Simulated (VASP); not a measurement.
# Ge in VASP: single point with PBE+D3(BJ)

Aim: the single point of Ge with PBE+D3(BJ).

Everything below comes from runs of VASP 6.6.1. Logs are shortened: lines on timing, memory, paths and dates and some standing lists are left out, and cuts for length are marked.

## (1) The cell of the first run

The cell holds a slab with vacuum, 2 atoms: a = 3.974 Å, b = 3.974 Å, c = 21.660 Å, α = 90.00°, β = 90.00°, γ = 120.00°.

## (2) Single point, PBE+D3(BJ)

Input file INCAR:

```
SYSTEM = Ge
PREC = Accurate ; ENCUT = 410
EDIFF = 1E-6 ; ISMEAR = 0
SIGMA = 0.04 ; LREAL = .False.
LASPH = .True. ; NELM = 120
ALGO = Normal ; ISIF = 2
LWAVE = .False. ; LCHARG = .False.
LDIPOL = .True. ; IDIPOL = 3
DIPOL = 0.5 0.5 0.633 ; GGA = PE
IVDW = 12 ; NBANDS = 21
GGA_COMPAT = .False. ; NELMDL = -8
```

Input file KPOINTS:

```
Automatic mesh
0
Gamma
  12 12 1
  0 0 0
```

Input file POSCAR:

```
Ge
1.0
    3.9737939178      0.0000000000      0.0000000000
   -1.9868969589      3.4414064822      0.0000000000
    0.0000000000      0.0000000000     21.6600000000
Ge
2
Direct
    0.0000000000      0.0000000000      0.6160988803
    0.6666666667      0.3333333333      0.6508999061
```

Potentials or basis: VASP PAW PBE potentials, release 64 (Ge_d).

Launch:

```console
$ cat potpaw_PBE.64/Ge_d/POTCAR > POTCAR
$ mpirun -np 1 vasp_std > vasp.out
```

OUTCAR:

```text
SYSTEM = Ge
   PREC = Accurate
   ENCUT = 410
   EDIFF = 1E-6
   ISMEAR = 0
   LREAL = .False.
   LASPH = .True.
   NELM = 120
   ISIF = 2
   GGA = PE
   IVDW = 12
   NELMDL = -8
 IVDW          = 12

 ion  position               nearest neighbor table
   1  0.000  0.000  0.616-   2 2.41   2 2.41   2 2.41
   2  0.667  0.333  0.651-   1 2.41   1 2.41   1 2.41

  LATTYP: Found a hexagonal cell.
 ALAT       =     3.9737939178
 C/A-ratio  =     5.4507104415

  Lattice vectors:

 A1 = (   3.9737939178,   0.0000000000,   0.0000000000)
 A2 = (  -1.9868969589,   3.4414064822,   0.0000000000)
 A3 = (   0.0000000000,   0.0000000000,  21.6600000000)

Analysis of symmetry for initial positions (statically):
=====================================================================
 Subroutine PRICEL returns:
 Original cell was already a primitive cell.

 Routine SETGRP: Setting up the symmetry group for a
 hexagonal supercell.

 Subroutine GETGRP returns: Found 12 space group operations
 (whereof  6 operations were pure point group operations)
 out of a pool of 24 trial point group operations.

The static configuration has the point symmetry C_3v.
 The point group associated with its full space group is D_3d.

Analysis of symmetry for dynamics (positions and initial velocities):
=====================================================================
 Subroutine PRICEL returns:
 Original cell was already a primitive cell.

 Routine SETGRP: Setting up the symmetry group for a
 hexagonal supercell.

 Subroutine GETGRP returns: Found 12 space group operations
 (whereof  6 operations were pure point group operations)
 out of a pool of 24 trial point group operations.

The dynamic configuration has the point symmetry C_3v.
 The point group associated with its full space group is D_3d.

 Subroutine INISYM returns: Found 12 space group operations
 (whereof  6 operations are pure point group operations),
 and found     1 'primitive' translations

----------------------------------------------------------------------------------------

                                     Primitive cell

  volume of cell :     296.2100

  direct lattice vectors                    reciprocal lattice vectors
     3.973793918  0.000000000  0.000000000     0.251648682  0.145289434  0.000000000
    -1.986896959  3.441406482  0.000000000     0.000000000  0.290578868  0.000000000
     0.000000000  0.000000000 21.660000000     0.000000000  0.000000000  0.046168052

  length of vectors
     3.973793918  3.973793918 21.660000000     0.290578868  0.290578868  0.046168052

  position of ions in fractional coordinates (direct lattice)
     0.000000000  0.000000000  0.616098880
     0.666666667  0.333333333  0.650899906

  ion indices of the primitive-cell ions
   primitive index   ion index
                 1           1
                 2           2

----------------------------------------------------------------------------------------

 KPOINTS: Automatic mesh

Automatic generation of k-mesh.
 Grid dimensions read from file:
 generate k-points for:   12   12    1

 Generating k-lattice:

  Cartesian coordinates                     Fractional coordinates (reciprocal lattice)
     0.020970723  0.012107453  0.000000000     0.083333333  0.000000000  0.000000000
     0.000000000  0.024214906  0.000000000     0.000000000  0.083333333  0.000000000
     0.000000000  0.000000000  0.046168052     0.000000000  0.000000000  1.000000000

  Length of vectors
     0.024214906  0.024214906  0.046168052

  Shift w.r.t. Gamma in fractional coordinates (k-lattice)
     0.000000000  0.000000000  0.000000000

 Subroutine IBZKPT returns following result:
 ===========================================

 Found     19 irreducible k-points:

 Following reciprocal coordinates:
            Coordinates               Weight
  0.000000  0.000000  0.000000      1.000000
  0.083333  0.000000  0.000000      6.000000
  0.166667 -0.000000  0.000000      6.000000
  0.250000  0.000000  0.000000      6.000000
  0.333333  0.000000  0.000000      6.000000
  0.416667  0.000000  0.000000      6.000000
[... 11 lines left out ...]
  0.333333  0.250000  0.000000     12.000000
  0.333333  0.333333  0.000000      2.000000
   k-points           NKPTS =     19   k-points in BZ     NKDIM =     19   number of bands    NBANDS=     21
   number of dos      NEDOS =    301   number of ions     NIONS =      2
   total plane-waves  NPLWV = 112896
   dimension x,y,z NGX =    28 NGY =   28 NGZ =  144
   dimension x,y,z NGXF=    56 NGYF=   56 NGZF=  288
   ions per type =               2
   NGX,Y,Z   is equivalent  to a cutoff of  11.71, 11.71, 11.05 a.u.
   NGXF,Y,Z  is equivalent  to a cutoff of  23.43, 23.43, 22.10 a.u.
 SYSTEM =  Ge
   PREC   = accura    normal or accurate (medium, high low for compatibility)
   ISTART =      0    job   : 0-new  1-cont  2-samecut
   ICHARG =      2    charge: 1-file 2-atom 10-const
   ISPIN  =      1    spin polarized calculation?
   LNONCOLLINEAR =      F non collinear calculations
   LSORBIT =      F    spin-orbit coupling
   LASPH  =      T    aspherical Exc in radial PAW
   ENCUT  =  410.0 eV  30.13 Ry    5.49 a.u.   6.56  6.56 35.76*2*pi/ulx,y,z
   NELM   =    120;   NELMIN=  2; NELMDL= -8     # of ELM steps
   EDIFF  = 0.1E-05   stopping-criterion for ELM
   LREAL  =      F    real-space projection
   EDIFFG = 0.1E-04   stopping-criterion for IOM
   NSW    =      0    number of steps for IOM
   IBRION =     -1    ionic relax: 0-MD 1-quasi-New 2-CG
   NFREE  =      0    steps in history (QN), initial steepest desc. (CG)
   ISIF   =      2    stress and relaxation
   ISYM   =      2    0-nonsym 1-usesym 2-fastsym
   POTIM  = 0.5000    time-step for ionic-motion
   TEBEG  =    0.0;   TEEND  =   0.0 temperature during run
   PSTRESS=    0.0 pullay stress
   NELECT =      28.0000    total number of electrons
   NUPDOWN=      -1.0000    fix difference up-down
   EMIN   =  10.00;   EMAX   =-10.00  energy-range for DOS
   EFERMI =   0.00;   METHOD = LEGACY
   ISMEAR =     0;   SIGMA  =   0.04  broadening in eV -4-tet -1-fermi 0-gaus
   EFERMI_NEDOS =   21; number of points for ismear=-14 and -15
   IALGO  =     38    algorithm
   IMIX   =      4    mixing-type and parameters
     AMIX     =   0.40;   BMIX     =  1.00
     AMIX_MAG =   1.60;   BMIX_MAG =  1.00
  volume/ion in A,a.u.               =     148.11       999.46
  Fermi-wavevector in a.u.,A,eV,Ry     =   0.745752  1.409266  7.566820  0.556146
  Thomas-Fermi vector in A             =   1.841412
   LORBIT       =      0    0 simple, 1 ext, 2 COOP (PROOUT), +10 PAW based schemes
   GGA     = PE    functional components
   LHFCALC =     F    Hartree Fock is set to
   AEXX    =    0.0000 exact exchange contribution
   IVDW    =    12    specifies the selected vdW correction
   LEPSILON=     F    determine dielectric tensor
   LRPA    =     F    only Hartree local field effects (RPA)
 non-spin polarized calculation
 Gauss-broadening in eV      SIGMA  =   0.04
  energy-cutoff  :      410.00
  volume of cell :      296.21
 maximum number of plane-waves:      5675
 NGX is ok and might be reduce to    28

 dipolmoment           0.000000      0.000000      0.000001 electrons x Angstroem

 number of electron      27.9999984 magnetization

 dipolmoment           0.000000      0.000000     -0.000001 electrons x Angstroem

 Free energy of the ion-electron system (eV)
  ---------------------------------------------------
  ext. energy  EPLUGINS =         0.00000000
  ---------------------------------------------------
  free energy    TOTEN  =        -8.05490492 eV

  energy without entropy =       -8.05427805  energy(sigma->0) =       -8.05459149

 E-fermi :  -3.0901     XC(G=0):  -2.1577

 val. band max:       -3.0900697889   @ k =   0.3333   0.3333   0.0000
 cond. band min:      -3.0900654741   @ k =   0.3333   0.3333   0.0000
 fundamental gap:      0.0000043148
 Fermi energy:        -3.0900676310

 k-point     1 :       0.0000    0.0000    0.0000
  band No.  band energies     occupation
      1     -27.4598      2.00000
      2     -27.4598      2.00000
      3     -27.3980      2.00000
      4     -27.3980      2.00000
      5     -27.3844      2.00000
      6     -27.3438      2.00000
[... 13 lines left out ...]
     20       1.3646      0.00000
     21       2.0513      0.00000

 k-point     2 :       0.0833    0.0000    0.0000
  band No.  band energies     occupation
      1     -27.4627      2.00000
      2     -27.4615      2.00000
      3     -27.4036      2.00000
      4     -27.3942      2.00000
      5     -27.3769      2.00000
      6     -27.3389      2.00000
[... 13 lines left out ...]
     20       1.4507      0.00000
     21       2.1094      0.00000

 k-point     3 :       0.1667   -0.0000    0.0000
  band No.  band energies     occupation
      1     -27.4683      2.00000
      2     -27.4652      2.00000
      3     -27.4128      2.00000
      4     -27.3850      2.00000
      5     -27.3660      2.00000
      6     -27.3243      2.00000
[... 13 lines left out ...]
     20       2.0892      0.00000
     21       2.2849      0.00000
[... 337 lines left out ...]
 k-point    18 :       0.3333    0.2500    0.0000
  band No.  band energies     occupation
      1     -27.4870      2.00000
      2     -27.4598      2.00000
      3     -27.4523      2.00000
      4     -27.3491      2.00000
      5     -27.3095      2.00000
      6     -27.2822      2.00000
[... 13 lines left out ...]
     20       4.2238      0.00000
     21       4.4526      0.00000

 k-point    19 :       0.3333    0.3333    0.0000
  band No.  band energies     occupation
      1     -27.4891      2.00000
      2     -27.4565      2.00000
      3     -27.4565      2.00000
      4     -27.3457      2.00000
      5     -27.2971      2.00000
      6     -27.2822      2.00000
[... 13 lines left out ...]
     20       4.0213      0.00000
     21       4.1777      0.00000

------------------------ aborting loop because EDIFF is reached ----------------------------------------

 vacuum level on the upper side and lower side of the slab       (xc-potential included)        -0.009        -0.008

 Edisp (eV)   -0.31604

 E8    (eV) :    -0.1512

  FORCE on cell =-STRESS in cart. coord.  units (eV):
  Direction    XX          YY          ZZ          XY          YZ          ZX
  --------------------------------------------------------------------------------------
  -------------------------------------------------------------------------------------
  Total       0.41151     0.41151    -0.27236     0.00000     0.00000     0.00000
  in kB       2.22583     2.22583    -1.47319     0.00000     0.00000     0.00000
  external pressure =        0.99 kB  Pullay stress =        0.00 kB

 VOLUME and BASIS-vectors are now :
 -----------------------------------------------------------------------------
  energy-cutoff  :      410.00
  volume of cell :      296.21
      direct lattice vectors                 reciprocal lattice vectors
     3.973793918  0.000000000  0.000000000     0.251648682  0.145289434  0.000000000
    -1.986896959  3.441406482  0.000000000     0.000000000  0.290578868  0.000000000
     0.000000000  0.000000000 21.660000000     0.000000000  0.000000000  0.046168052

 POSITION                                       TOTAL-FORCE (eV/Angst)
 -----------------------------------------------------------------------------------
      0.00000      0.00000     13.34470         0.000000     -0.000000      0.212773
      1.98690      1.14714     14.09849         0.000000      0.000000     -0.212773
 -----------------------------------------------------------------------------------
    total drift:                                0.000004     -0.000003      0.000090

  FREE ENERGIE OF THE ION-ELECTRON SYSTEM (eV)
  ---------------------------------------------------
  free  energy   TOTEN  =        -8.3709492031 eV

  energy  without entropy=       -8.3703223257  energy(sigma->0) =       -8.37063576

 vacuum level on the upper side and lower side of the slab         1.298         1.298
```

Run time: 3.2 min. Hardware: 1 thread of Intel Xeon 8481C, shared host; peak memory 0.35 GiB.

Results:

```
Free energy                : -8.3709 eV
Largest force              : 0.213 eV/Å
Band gap on the k mesh     : zero (filled and empty bands touch)
Dispersion energy per atom : -0.158 eV
```

Forces on the atoms (eV/Å):
```
Ge   0.000  0.000  0.213
Ge   0.000  0.000 -0.213
```
